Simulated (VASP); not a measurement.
# NaF (Fm-3m) in VASP: single point with PBE

Aim: the single point of NaF with PBE.

Program: VASP 6.6.1. These are calculated values, not measurements. Logs are shortened: lines on timing, memory, paths and dates and some standing lists are left out, and cuts for length are marked.

### 1 The cell of the first run

It takes space group Fm-3m (No. 225, cubic). The conventional cell has a = 4.594 Å, b = 4.594 Å, c = 4.594 Å, α = 90.00°, β = 90.00°, γ = 90.00°. Na (site symmetry m-3m) has 6 F at 2.30 Å within 3.0 Å. F (site symmetry m-3m) has 6 Na at 2.30 Å within 3.0 Å.

### 2 Single point, PBE

File INCAR:

```
PREC = Accurate
ENCUT = 600
EDIFF = 1E-6
ISMEAR = 0
SIGMA = 0.01
LREAL = False
LASPH = True
NELM = 120
ALGO = Normal
ISIF = 2
LWAVE = False
LCHARG = False
GGA = PE
NBANDS = 14
GGA_COMPAT = False
```

File KPOINTS:

```
regular mesh
0
Gamma
  8 8 8
```

File POSCAR:

```
NaF
1.0
    0.0000000000      2.2971680799      2.2971680799
    2.2971680799      0.0000000000      2.2971680799
    2.2971680799      2.2971680799      0.0000000000
Na F
1 1
Direct
    0.0000000000      0.0000000000      0.0000000000
    0.5000000000      0.5000000000      0.5000000000
```

Potentials or basis: VASP PAW PBE potentials, release 64 (Na_pv, F).

Command:

```bash
$ cat potpaw_PBE.64/Na_pv/POTCAR potpaw_PBE.64/F/POTCAR > POTCAR
$ mpirun -np 1 vasp_std > vasp.out
```

OUTCAR:

```text
PREC = Accurate
   ENCUT = 600
   EDIFF = 1E-6
   ISMEAR = 0
   LREAL = False
   LASPH = True
   NELM = 120
   ISIF = 2
   GGA = PE

 ion  position               nearest neighbor table
   1  0.000  0.000  0.000-   2 2.30   2 2.30   2 2.30   2 2.30   2 2.30   2 2.30
   2  0.500  0.500  0.500-   1 2.30   1 2.30   1 2.30   1 2.30   1 2.30   1 2.30

  LATTYP: Found a face centered cubic cell.
 ALAT       =     4.5943361598

  Lattice vectors:

 A1 = (   0.0000000000,   2.2971680799,   2.2971680799)
 A2 = (   2.2971680799,   0.0000000000,   2.2971680799)
 A3 = (   2.2971680799,   2.2971680799,   0.0000000000)

Analysis of symmetry for initial positions (statically):
=====================================================================
 Subroutine PRICEL returns:
 Original cell was already a primitive cell.

 Routine SETGRP: Setting up the symmetry group for a
 face centered cubic supercell.

 Subroutine GETGRP returns: Found 48 space group operations
 (whereof 48 operations were pure point group operations)
 out of a pool of 48 trial point group operations.

The static configuration has the point symmetry O_h .

Analysis of symmetry for dynamics (positions and initial velocities):
=====================================================================
 Subroutine PRICEL returns:
 Original cell was already a primitive cell.

 Routine SETGRP: Setting up the symmetry group for a
 face centered cubic supercell.

 Subroutine GETGRP returns: Found 48 space group operations
 (whereof 48 operations were pure point group operations)
 out of a pool of 48 trial point group operations.

The dynamic configuration has the point symmetry O_h .

 Subroutine INISYM returns: Found 48 space group operations
 (whereof 48 operations are pure point group operations),
 and found     1 'primitive' translations

----------------------------------------------------------------------------------------

                                     Primitive cell

  volume of cell :      24.2442

  direct lattice vectors                    reciprocal lattice vectors
     0.000000000  2.297168080  2.297168080    -0.217659302  0.217659302  0.217659302
     2.297168080  0.000000000  2.297168080     0.217659302 -0.217659302  0.217659302
     2.297168080  2.297168080  0.000000000     0.217659302  0.217659302 -0.217659302

  length of vectors
     3.248686254  3.248686254  3.248686254     0.376996969  0.376996969  0.376996969

  position of ions in fractional coordinates (direct lattice)
     0.000000000  0.000000000  0.000000000
     0.500000000  0.500000000  0.500000000

  ion indices of the primitive-cell ions
   primitive index   ion index
                 1           1
                 2           2

----------------------------------------------------------------------------------------

 KPOINTS: regular mesh

Automatic generation of k-mesh.
 Grid dimensions read from file:
 generate k-points for:    8    8    8

 Generating k-lattice:

  Cartesian coordinates                     Fractional coordinates (reciprocal lattice)
    -0.027207413  0.027207413  0.027207413     0.125000000  0.000000000  0.000000000
     0.027207413 -0.027207413  0.027207413     0.000000000  0.125000000  0.000000000
     0.027207413  0.027207413 -0.027207413     0.000000000  0.000000000  0.125000000

  Length of vectors
     0.047124621  0.047124621  0.047124621

  Shift w.r.t. Gamma in fractional coordinates (k-lattice)
     0.000000000  0.000000000  0.000000000

 Subroutine IBZKPT returns following result:
 ===========================================

 Found     29 irreducible k-points:

 Following reciprocal coordinates:
            Coordinates               Weight
  0.000000  0.000000  0.000000      1.000000
  0.125000  0.000000  0.000000      8.000000
  0.250000  0.000000  0.000000      8.000000
  0.375000  0.000000  0.000000      8.000000
  0.500000  0.000000  0.000000      4.000000
  0.125000  0.125000  0.000000      6.000000
[... 16 lines left out ...]
  0.500000  0.250000  0.125000     48.000000
 -0.375000  0.250000  0.125000     24.000000
 [... further k-points ...]
   k-points           NKPTS =     29   k-points in BZ     NKDIM =     29   number of bands    NBANDS=     14
   number of dos      NEDOS =    301   number of ions     NIONS =      2
   total plane-waves  NPLWV =  21952
   dimension x,y,z NGX =    28 NGY =   28 NGZ =   28
   dimension x,y,z NGXF=    56 NGYF=   56 NGZF=   56
   ions per type =               1   1
   NGX,Y,Z   is equivalent  to a cutoff of  14.33, 14.33, 14.33 a.u.
   NGXF,Y,Z  is equivalent  to a cutoff of  28.66, 28.66, 28.66 a.u.
 SYSTEM =  unknown system
   PREC   = accura    normal or accurate (medium, high low for compatibility)
   ISTART =      0    job   : 0-new  1-cont  2-samecut
   ICHARG =      2    charge: 1-file 2-atom 10-const
   ISPIN  =      1    spin polarized calculation?
   LNONCOLLINEAR =      F non collinear calculations
   LSORBIT =      F    spin-orbit coupling
   LASPH  =      T    aspherical Exc in radial PAW
   ENCUT  =  600.0 eV  44.10 Ry    6.64 a.u.   6.49  6.49  6.49*2*pi/ulx,y,z
   NELM   =    120;   NELMIN=  2; NELMDL= -5     # of ELM steps
   EDIFF  = 0.1E-05   stopping-criterion for ELM
   LREAL  =      F    real-space projection
   EDIFFG = 0.1E-04   stopping-criterion for IOM
   NSW    =      0    number of steps for IOM
   IBRION =     -1    ionic relax: 0-MD 1-quasi-New 2-CG
   NFREE  =      0    steps in history (QN), initial steepest desc. (CG)
   ISIF   =      2    stress and relaxation
   ISYM   =      2    0-nonsym 1-usesym 2-fastsym
   POTIM  = 0.5000    time-step for ionic-motion
   TEBEG  =    0.0;   TEEND  =   0.0 temperature during run
   PSTRESS=    0.0 pullay stress
   NELECT =      14.0000    total number of electrons
   NUPDOWN=      -1.0000    fix difference up-down
   EMIN   =  10.00;   EMAX   =-10.00  energy-range for DOS
   EFERMI =   0.00;   METHOD = LEGACY
   ISMEAR =     0;   SIGMA  =   0.01  broadening in eV -4-tet -1-fermi 0-gaus
   EFERMI_NEDOS =   21; number of points for ismear=-14 and -15
   IALGO  =     38    algorithm
   IMIX   =      4    mixing-type and parameters
     AMIX     =   0.40;   BMIX     =  1.00
     AMIX_MAG =   1.60;   BMIX_MAG =  1.00
  volume/ion in A,a.u.               =      12.12        81.80
  Fermi-wavevector in a.u.,A,eV,Ry     =   1.363269  2.576204 25.286442  1.858501
  Thomas-Fermi vector in A             =   2.489686
   LORBIT       =      0    0 simple, 1 ext, 2 COOP (PROOUT), +10 PAW based schemes
   GGA     = PE    functional components
   LHFCALC =     F    Hartree Fock is set to
   AEXX    =    0.0000 exact exchange contribution
   IVDW    =     0    specifies the selected vdW correction
   LEPSILON=     F    determine dielectric tensor
   LRPA    =     F    only Hartree local field effects (RPA)
 non-spin polarized calculation
 Gauss-broadening in eV      SIGMA  =   0.01
  energy-cutoff  :      600.00
  volume of cell :       24.24
 maximum number of plane-waves:       869
 NGX is ok and might be reduce to    28

 number of electron      14.0000002 magnetization

 Free energy of the ion-electron system (eV)
  ---------------------------------------------------
  ext. energy  EPLUGINS =         0.00000000
  ---------------------------------------------------
  free energy    TOTEN  =        -8.55146667 eV

  energy without entropy =       -8.55146667  energy(sigma->0) =       -8.55146667

 E-fermi :  -1.8049     XC(G=0):  -9.2786

 val. band max:       -1.9728413536   @ k =   0.0000   0.0000   0.0000
 cond. band min:       4.4704985927   @ k =   0.0000   0.0000   0.0000
 fundamental gap:      6.4433399463
 Fermi energy:        -1.8049444901

 k-point     1 :       0.0000    0.0000    0.0000
  band No.  band energies     occupation
      1     -21.1904      2.00000
      2     -20.8409      2.00000
      3     -20.8409      2.00000
      4     -20.8409      2.00000
      5      -1.9728      2.00000
      6      -1.9728      2.00000
      7      -1.9728      2.00000
      8       4.4705      0.00000
      9      17.1910      0.00000
     10      17.1910      0.00000
     11      17.1910      0.00000
     12      20.1094      0.00000
     13      22.3142      0.00000
     14      22.3142      0.00000

 k-point     2 :       0.1250    0.0000    0.0000
  band No.  band energies     occupation
      1     -21.3693      2.00000
      2     -20.8428      2.00000
      3     -20.8428      2.00000
      4     -20.6404      2.00000
      5      -2.2775      2.00000
      6      -2.0124      2.00000
      7      -2.0124      2.00000
      8       5.0266      0.00000
      9      15.4467      0.00000
     10      17.4404      0.00000
     11      17.4404      0.00000
     12      21.7586      0.00000
     13      21.7586      0.00000
     14      22.0514      0.00000

 k-point     3 :       0.2500    0.0000    0.0000
  band No.  band energies     occupation
      1     -21.5965      2.00000
      2     -20.8474      2.00000
      3     -20.8474      2.00000
      4     -20.3602      2.00000
      5      -2.8990      2.00000
      6      -2.1078      2.00000
      7      -2.1078      2.00000
      8       6.3648      0.00000
      9      13.3534      0.00000
     10      17.9982      0.00000
     11      17.9982      0.00000
     12      21.1029      0.00000
     13      21.1029      0.00000
     14      22.7846      0.00000
[... 324 lines left out ...]
 k-point    23 :       0.5000    0.2500    0.1250
  band No.  band energies     occupation
      1     -21.6149      2.00000
      2     -20.8968      2.00000
      3     -20.8667      2.00000
      4     -20.2582      2.00000
      5      -3.2503      2.00000
      6      -2.4896      2.00000
      7      -2.2841      2.00000
      8       8.8824      0.00000
      9      11.7870      0.00000
     10      15.7273      0.00000
     11      17.6063      0.00000
     12      19.8796      0.00000
     13      21.9785      0.00000
     14      26.1918      0.00000

 k-point    24 :      -0.3750    0.2500    0.1250
  band No.  band energies     occupation
      1     -21.6295      2.00000
      2     -20.9002      2.00000
      3     -20.8746      2.00000
      4     -20.2264      2.00000
      5      -3.3247      2.00000
      6      -2.5701      2.00000
      7      -2.3237      2.00000
      8       9.9895      0.00000
      9      10.9539      0.00000
     10      15.4258      0.00000
     11      17.3039      0.00000
     12      20.4850      0.00000
     13      21.5703      0.00000
     14      26.4356      0.00000

 [... further k-points ...]
[... 5 lines left out ...]
  --------------------------------------------------------------------------------------
  -------------------------------------------------------------------------------------
  Total        0.5138135      0.5138135      0.5138135      0.0000000      0.0000000      0.0000000
  in kB       33.9553136     33.9553136     33.9553136      0.0000000      0.0000000      0.0000000
  external PRESSURE =      33.9553136 kB  Pullay stress =       0.0000000 kB

 VOLUME and BASIS-vectors are now :
 -----------------------------------------------------------------------------
  energy-cutoff  :      600.00
  volume of cell :       24.24
      direct lattice vectors                 reciprocal lattice vectors
     0.000000000  2.297168080  2.297168080    -0.217659302  0.217659302  0.217659302
     2.297168080  0.000000000  2.297168080     0.217659302 -0.217659302  0.217659302
     2.297168080  2.297168080  0.000000000     0.217659302  0.217659302 -0.217659302

 POSITION                                       TOTAL-FORCE (eV/Angst)
 -----------------------------------------------------------------------------------
      0.00000      0.00000      0.00000        -0.000000     -0.000000      0.000000
      2.29717      2.29717      2.29717         0.000000      0.000000     -0.000000
 -----------------------------------------------------------------------------------
    total drift:                                0.000000      0.000000      0.000000

  FREE ENERGIE OF THE ION-ELECTRON SYSTEM (eV)
  ---------------------------------------------------
  free  energy   TOTEN  =        -8.5514666742 eV

  energy  without entropy=       -8.5514666742  energy(sigma->0) =       -8.55146667
```

Wall time 14 s (1 thread of Intel Xeon 8481C, shared host); peak memory 0.15 GiB.

Results:

```yaml
Free_energy: -8.5515 eV
Pressure: 3.4 GPa
Band_gap_on_the_k_mesh: 6.44 eV
```

Levels at points of the mesh, in eV from the valence-band top:
```
           k point  band 3  band 4  band 5  band 6  band 7  band 8  band 9  band 10  band 11  band 12
(0.00, 0.00, 0.00)  -18.87  -18.87    0.00    0.00    0.00    6.44   19.16    19.16    19.16    22.08
(0.50, 0.00, 0.00)  -18.88  -18.11   -1.64   -0.27   -0.27   10.95   12.69    20.40    20.40    23.23
(0.50, 0.50, 0.00)  -18.93  -18.93   -1.31   -0.42   -0.42   13.37   13.40    13.87    20.11    20.11
```

Caveat: the cell stands under pressure.
